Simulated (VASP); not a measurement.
# K (P4/mmm) in VASP: single point with PBEsol

Aim: the single point of K with PBEsol.

Everything below comes from runs of VASP 6.6.1. Logs are shortened: lines on timing, memory, paths and dates and some standing lists are left out, and cuts for length are marked.

## 1. The cell of the first run

Symmetry: P4/mmm, No. 123, tetragonal system. The conventional cell has a = 10.080 Å, b = 10.080 Å, c = 4.325 Å, α = 90.00°, β = 90.00°, γ = 90.00°. K (site symmetry 4/mmm) has 2 K at 4.32 Å within 5.7 Å.

## 2. Single point, PBEsol

File INCAR:

```
SYSTEM = K
ALGO = Normal
EDIFF = 1E-6
ENCUT = 500
GGA = PS
GGA_COMPAT = .FALSE.
ISIF = 2
ISMEAR = -1
LASPH = .TRUE.
LCHARG = .FALSE.
LREAL = .FALSE.
LWAVE = .FALSE.
NBANDS = 10
NELM = 120
PREC = Accurate
SIGMA = 0.1
```

File KPOINTS:

```
k-points
0
G
  3 3 5
  0 0 0
```

File POSCAR:

```
K
1.0
   10.0796055900      0.0000000000      0.0000000000
    0.0000000000     10.0796055900      0.0000000000
    0.0000000000      0.0000000000      4.3245983300
K
1
Direct
    0.0000000000      0.0000000000      0.0000000000
```

Potentials or basis: VASP PAW PBE potentials, release 64 (K_sv).

Command:

```
$ cat potpaw_PBE.64/K_sv/POTCAR > POTCAR
$ mpirun -np 1 vasp_std > vasp.out
```

OUTCAR:

```text
SYSTEM = K
   EDIFF = 1E-6
   ENCUT = 500
   GGA = PS
   ISIF = 2
   ISMEAR = -1
   LASPH = .TRUE.
   LREAL = .FALSE.
   NELM = 120
   PREC = Accurate

 ion  position               nearest neighbor table
   1  0.000  0.000  0.000-

  LATTYP: Found a simple tetragonal cell.
 ALAT       =    10.0796055900
 C/A-ratio  =     0.4290443997

  Lattice vectors:

 A1 = (  10.0796055900,   0.0000000000,   0.0000000000)
 A2 = (   0.0000000000,  10.0796055900,   0.0000000000)
 A3 = (   0.0000000000,   0.0000000000,   4.3245983300)

Analysis of symmetry for initial positions (statically):
=====================================================================
 Subroutine PRICEL returns:
 Original cell was already a primitive cell.

 Routine SETGRP: Setting up the symmetry group for a
 simple tetragonal supercell.

 Subroutine GETGRP returns: Found 16 space group operations
 (whereof 16 operations were pure point group operations)
 out of a pool of 16 trial point group operations.

The static configuration has the point symmetry D_4h.

Analysis of symmetry for dynamics (positions and initial velocities):
=====================================================================
 Subroutine PRICEL returns:
 Original cell was already a primitive cell.

 Routine SETGRP: Setting up the symmetry group for a
 simple tetragonal supercell.

 Subroutine GETGRP returns: Found 16 space group operations
 (whereof 16 operations were pure point group operations)
 out of a pool of 16 trial point group operations.

The dynamic configuration has the point symmetry D_4h.

 Subroutine INISYM returns: Found 16 space group operations
 (whereof 16 operations are pure point group operations),
 and found     1 'primitive' translations

----------------------------------------------------------------------------------------

                                     Primitive cell

  volume of cell :     439.3725

  direct lattice vectors                    reciprocal lattice vectors
    10.079605590  0.000000000  0.000000000     0.099210231  0.000000000  0.000000000
     0.000000000 10.079605590  0.000000000     0.000000000  0.099210231  0.000000000
     0.000000000  0.000000000  4.324598330     0.000000000  0.000000000  0.231235348

  length of vectors
    10.079605590 10.079605590  4.324598330     0.099210231  0.099210231  0.231235348

  position of ions in fractional coordinates (direct lattice)
     0.000000000  0.000000000  0.000000000

  ion indices of the primitive-cell ions
   primitive index   ion index
                 1           1

----------------------------------------------------------------------------------------

 KPOINTS: k-points

Automatic generation of k-mesh.
 Grid dimensions read from file:
 generate k-points for:    3    3    5

 Generating k-lattice:

  Cartesian coordinates                     Fractional coordinates (reciprocal lattice)
     0.033070077  0.000000000  0.000000000     0.333333333  0.000000000  0.000000000
     0.000000000  0.033070077  0.000000000     0.000000000  0.333333333  0.000000000
     0.000000000  0.000000000  0.046247070     0.000000000  0.000000000  0.200000000

  Length of vectors
     0.033070077  0.033070077  0.046247070

  Shift w.r.t. Gamma in fractional coordinates (k-lattice)
     0.000000000  0.000000000  0.000000000

 Subroutine IBZKPT returns following result:
 ===========================================

 Found      9 irreducible k-points:

 Following reciprocal coordinates:
            Coordinates               Weight
  0.000000  0.000000  0.000000      1.000000
  0.333333  0.000000  0.000000      4.000000
  0.333333  0.333333  0.000000      4.000000
  0.000000  0.000000  0.200000      2.000000
  0.333333  0.000000  0.200000      8.000000
  0.333333  0.333333  0.200000      8.000000
  0.000000  0.000000  0.400000      2.000000
  0.333333  0.000000  0.400000      8.000000
  0.333333  0.333333  0.400000      8.000000
   k-points           NKPTS =      9   k-points in BZ     NKDIM =      9   number of bands    NBANDS=     10
   number of dos      NEDOS =    301   number of ions     NIONS =      1
   total plane-waves  NPLWV = 204800
   dimension x,y,z NGX =    80 NGY =   80 NGZ =   32
   dimension x,y,z NGXF=   160 NGYF=  160 NGZF=   64
   ions per type =               1
   NGX,Y,Z   is equivalent  to a cutoff of  13.19, 13.19, 12.30 a.u.
   NGXF,Y,Z  is equivalent  to a cutoff of  26.39, 26.39, 24.60 a.u.
 SYSTEM =  K
   PREC   = accura    normal or accurate (medium, high low for compatibility)
   ISTART =      0    job   : 0-new  1-cont  2-samecut
   ICHARG =      2    charge: 1-file 2-atom 10-const
   ISPIN  =      1    spin polarized calculation?
   LNONCOLLINEAR =      F non collinear calculations
   LSORBIT =      F    spin-orbit coupling
   LASPH  =      T    aspherical Exc in radial PAW
   ENCUT  =  500.0 eV  36.75 Ry    6.06 a.u.  18.38 18.38  7.88*2*pi/ulx,y,z
   NELM   =    120;   NELMIN=  2; NELMDL= -5     # of ELM steps
   EDIFF  = 0.1E-05   stopping-criterion for ELM
   LREAL  =      F    real-space projection
   EDIFFG = 0.1E-04   stopping-criterion for IOM
   NSW    =      0    number of steps for IOM
   IBRION =     -1    ionic relax: 0-MD 1-quasi-New 2-CG
   NFREE  =      0    steps in history (QN), initial steepest desc. (CG)
   ISIF   =      2    stress and relaxation
   ISYM   =      2    0-nonsym 1-usesym 2-fastsym
   POTIM  = 0.5000    time-step for ionic-motion
   TEBEG  =    0.0;   TEEND  =   0.0 temperature during run
   PSTRESS=    0.0 pullay stress
   NELECT =       9.0000    total number of electrons
   NUPDOWN=      -1.0000    fix difference up-down
   EMIN   =  10.00;   EMAX   =-10.00  energy-range for DOS
   EFERMI =   0.00;   METHOD = LEGACY
   ISMEAR =    -1;   SIGMA  =   0.10  broadening in eV -4-tet -1-fermi 0-gaus
   EFERMI_NEDOS =   21; number of points for ismear=-14 and -15
   IALGO  =     38    algorithm
   IMIX   =      4    mixing-type and parameters
     AMIX     =   0.40;   BMIX     =  1.00
     AMIX_MAG =   1.60;   BMIX_MAG =  1.00
  volume/ion in A,a.u.               =     439.37      2965.03
  Fermi-wavevector in a.u.,A,eV,Ry     =   0.447931  0.846467  2.729906  0.200642
  Thomas-Fermi vector in A             =   1.427117
   LORBIT       =      0    0 simple, 1 ext, 2 COOP (PROOUT), +10 PAW based schemes
   GGA     = PS    functional components
   LHFCALC =     F    Hartree Fock is set to
   AEXX    =    0.0000 exact exchange contribution
   IVDW    =     0    specifies the selected vdW correction
   LEPSILON=     F    determine dielectric tensor
   LRPA    =     F    only Hartree local field effects (RPA)
 non-spin polarized calculation
  energy-cutoff  :      500.00
  volume of cell :      439.37
 maximum number of plane-waves:     11173
 NGX is ok and might be reduce to    80

 number of electron       9.0000000 magnetization

 Free energy of the ion-electron system (eV)
  ---------------------------------------------------
  ext. energy  EPLUGINS =         0.00000000
  ---------------------------------------------------
  free energy    TOTEN  =        -0.60620777 eV

  energy without entropy =       -0.55999027  energy(sigma->0) =       -0.58309902

 E-fermi :  -2.0799     XC(G=0):  -2.0234

 val. band max:       -2.1749735933   @ k =   0.3333   0.3333   0.2000
 cond. band min:      -1.1783801256   @ k =   0.0000   0.0000   0.4000
 fundamental gap:      0.9965934677
 Fermi energy:        -2.0798656588

 k-point     1 :       0.0000    0.0000    0.0000
  band No.  band energies     occupation
      1     -34.4691      2.00000
      2     -18.0190      2.00000
      3     -18.0190      2.00000
      4     -17.9390      2.00000
      5      -2.6081      1.98989
      6      -0.5898      0.00000
      7      -0.5898      0.00000
      8      -0.0660      0.00000
      9       0.1699      0.00000
     10       0.7560      0.00000

 k-point     2 :       0.3333    0.0000    0.0000
  band No.  band energies     occupation
      1     -34.4691      2.00000
      2     -18.0191      2.00000
      3     -18.0190      2.00000
      4     -17.9390      2.00000
      5      -2.5832      1.98705
      6      -0.9019      0.00002
      7      -0.5541      0.00000
      8       0.1104      0.00000
      9       0.5474      0.00000
     10       0.6379      0.00000

 k-point     3 :       0.3333    0.3333    0.0000
  band No.  band energies     occupation
      1     -34.4691      2.00000
      2     -18.0190      2.00000
      3     -18.0190      2.00000
      4     -17.9390      2.00000
      5      -2.5594      1.98359
      6      -0.8595      0.00001
      7      -0.8382      0.00001
      8       0.1907      0.00000
      9       0.6349      0.00000
     10       0.7194      0.00000

 k-point     4 :       0.0000    0.0000    0.2000
  band No.  band energies     occupation
      1     -34.4677      2.00000
      2     -18.0163      2.00000
      3     -18.0163      2.00000
      4     -17.9668      2.00000
      5      -2.2279      1.62925
      6      -0.3559      0.00000
      7      -0.3559      0.00000
      8       0.2803      0.00000
      9       0.4764      0.00000
     10       1.0375      0.00000

 k-point     5 :       0.3333    0.0000    0.2000
  band No.  band energies     occupation
      1     -34.4677      2.00000
      2     -18.0163      2.00000
      3     -18.0163      2.00000
      4     -17.9668      2.00000
      5      -2.2009      1.54057
      6      -0.6350      0.00000
      7      -0.3249      0.00000
      8       0.4370      0.00000
      9       0.8412      0.00000
     10       0.8995      0.00000

 k-point     6 :       0.3333    0.3333    0.2000
  band No.  band energies     occupation
      1     -34.4677      2.00000
      2     -18.0163      2.00000
      3     -18.0163      2.00000
      4     -17.9668      2.00000
      5      -2.1750      1.44266
      6      -0.5958      0.00000
      7      -0.5791      0.00000
      8       0.4949      0.00000
      9       0.8974      0.00000
     10       0.9867      0.00000

 k-point     7 :       0.0000    0.0000    0.4000
  band No.  band energies     occupation
      1     -34.4655      2.00000
      2     -18.0117      2.00000
      3     -18.0117      2.00000
      4     -18.0112      2.00000
      5      -1.1784      0.00024
      6       0.2265      0.00000
      7       0.2265      0.00000
      8       0.3230      0.00000
      9       1.3505      0.00000
     10       1.4996      0.00000

 k-point     8 :       0.3333    0.0000    0.4000
  band No.  band energies     occupation
      1     -34.4655      2.00000
      2     -18.0117      2.00000
      3     -18.0117      2.00000
      4     -18.0112      2.00000
      5      -1.1483      0.00018
      6       0.0691      0.00000
      7       0.2418      0.00000
      8       0.3616      0.00000
      9       1.3216      0.00000
     10       1.4704      0.00000

 k-point     9 :       0.3333    0.3333    0.4000
  band No.  band energies     occupation
      1     -34.4655      2.00000
      2     -18.0117      2.00000
      3     -18.0117      2.00000
      4     -18.0112      2.00000
      5      -1.1194      0.00013
      6       0.0926      0.00000
      7       0.0994      0.00000
      8       0.3991      0.00000
      9       1.3045      0.00000
     10       1.3860      0.00000

------------------------ aborting loop because EDIFF is reached ----------------------------------------

  FORCE on cell =-STRESS in cart. coord.  units (eV):
  Direction    XX          YY          ZZ          XY          YZ          ZX
  --------------------------------------------------------------------------------------
  -------------------------------------------------------------------------------------
  Total       -0.0130520     -0.0130520     -0.1174647      0.0000000      0.0000000      0.0000000
  in kB       -0.0475944     -0.0475944     -0.4283364      0.0000000      0.0000000      0.0000000
  external PRESSURE =      -0.1745084 kB  Pullay stress =       0.0000000 kB

 VOLUME and BASIS-vectors are now :
 -----------------------------------------------------------------------------
  energy-cutoff  :      500.00
  volume of cell :      439.37
      direct lattice vectors                 reciprocal lattice vectors
    10.079605590  0.000000000  0.000000000     0.099210231  0.000000000  0.000000000
     0.000000000 10.079605590  0.000000000     0.000000000  0.099210231  0.000000000
     0.000000000  0.000000000  4.324598330     0.000000000  0.000000000  0.231235348

 POSITION                                       TOTAL-FORCE (eV/Angst)
 -----------------------------------------------------------------------------------
      0.00000      0.00000      0.00000         0.000000      0.000000      0.000000
 -----------------------------------------------------------------------------------
    total drift:                                0.000000      0.000000      0.000000

  FREE ENERGIE OF THE ION-ELECTRON SYSTEM (eV)
  ---------------------------------------------------
  free  energy   TOTEN  =        -0.6062077699 eV

  energy  without entropy=       -0.5599902681  energy(sigma->0) =       -0.58309902
```

It took 54 s on 1 thread of Intel Xeon 8481C, shared host; peak memory 0.42 GiB.

What came out:

```
Free energy            : -0.6062 eV
Pressure               : 0.0 GPa
Band gap on the k mesh : zero (an odd number of electrons rules out a gap without spin polarisation)
```

Caveat: the PAW data sets were made with another functional, which shifts forces and pressure a little.

The gap in the log of VASP goes by the Fermi energy; the results here count the filled bands.